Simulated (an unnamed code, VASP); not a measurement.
**WS2: VASP beside the unnamed code**

File INCAR:

```
SYSTEM = WS2
  PREC = Accurate
  ENCUT = 400
  EDIFF = 1E-6
  ISMEAR = 0
  SIGMA = 0.04
  LREAL = .FALSE.
  LASPH = .TRUE.
  NELM = 120
  ALGO = Normal
  ISIF = 2
  LWAVE = .FALSE.
  LCHARG = .FALSE.
  LDIPOL = .TRUE.
  IDIPOL = 3
  DIPOL = 0.5 0.5 0.649
  GGA = PS
  IVDW = 13
  NBANDS = 20
  GGA_COMPAT = .FALSE.
  NELMDL = -8
```

Contents of KPOINTS:

```
regular mesh
0
G
  12 12 1
  0 0 0
```

File POSCAR:

```
WS2
1.0
    3.1307378595      0.0000000000      0.0000000000
   -1.5653689297      2.7112985190      0.0000000000
    0.0000000000      0.0000000000     25.1312758847
S W
2 1
Direct
    0.3333333333      0.6666666667      0.5853142622
    0.3333333333      0.6666666667      0.7115283933
    0.6666666667      0.3333333333      0.6491303062
```

Input for the unnamed code:

```yaml
crystal:
  lattice:
    - [3.1307378595, 0.0, 0.0]
    - [-1.5653689297, 2.711298519, 0.0]
    - [0.0, 0.0, 25.1312758847]
  atoms:
    - { symbol: S, position: [0.3333333333, 0.6666666667, 0.5853142622] }
    - { symbol: W, position: [0.6666666667, 0.3333333333, 0.6491303062] }
    - { symbol: S, position: [0.3333333333, 0.6666666667, 0.7115283933] }
basis:
  ecutwfc: 420
kpoints:
  mp_grid: { grid: [12, 12, 1] }
hamiltonian:
  xc: pbesol
  dispersion: d4
  pseudopotentials: { kind: paw, paw: { folder: soft_1 } }
scf:
  occupations: { method: gaussian, width: 0.04 }
  n_extra_bands: 7
  max_iter: 160
output:
  forces: true
  eigenvalues: true
  write_density: true
  write_potential: true
  elf: true
  volumetric_format: npy
efield:
  axis: 3
  dipole_correction: true
```

Alike in both runs: task single point; functional PBEsol; dispersion D4; k mesh 12 × 12 × 1; occupations gaussian, width 0.04 eV; no spin polarisation.

|  | VASP | unnamed code |
| --- | --- | --- |
| version | VASP 6.6.1 | unnamed code |
| potentials or method | VASP PAW PBE potentials, release 64 (S, W_sv), cutoff 400 eV | scalar-relativistic, plane waves, PAW |
| valence electrons in the cell | 26 | 26 |

The unnamed code gave:

```
gap on the k mesh at the Fermi level (eV) : 1.94
least direct gap on the mesh (eV)         : 2.05
rms of the force components (eV/Å)        : 0.280
```

Question: What did VASP give for the same quantities?

Answer: gap on the k mesh at the Fermi level (eV): 1.94; least direct gap on the mesh (eV): 2.05; rms of the force components (eV/Å): 0.276.

VASP's potentials were made for PBE, not for PBEsol, and the unnamed code warns of the same on its side.

Neither program's run includes spin-orbit coupling.

Time and hardware:

- unnamed code: 2.7 s of wall time on 4 threads of an Intel Xeon Platinum 8488C (Sapphire Rapids), started by `dft run input.yaml --threads 4 --pin off --max-ram 10240MiB --backend cpu --events-out ev --progress --plain --runs-dir out`.

Each run was timed once on a host shared with other jobs, which can slow it. A time includes anything else that the run computed. The unnamed code was a development build.
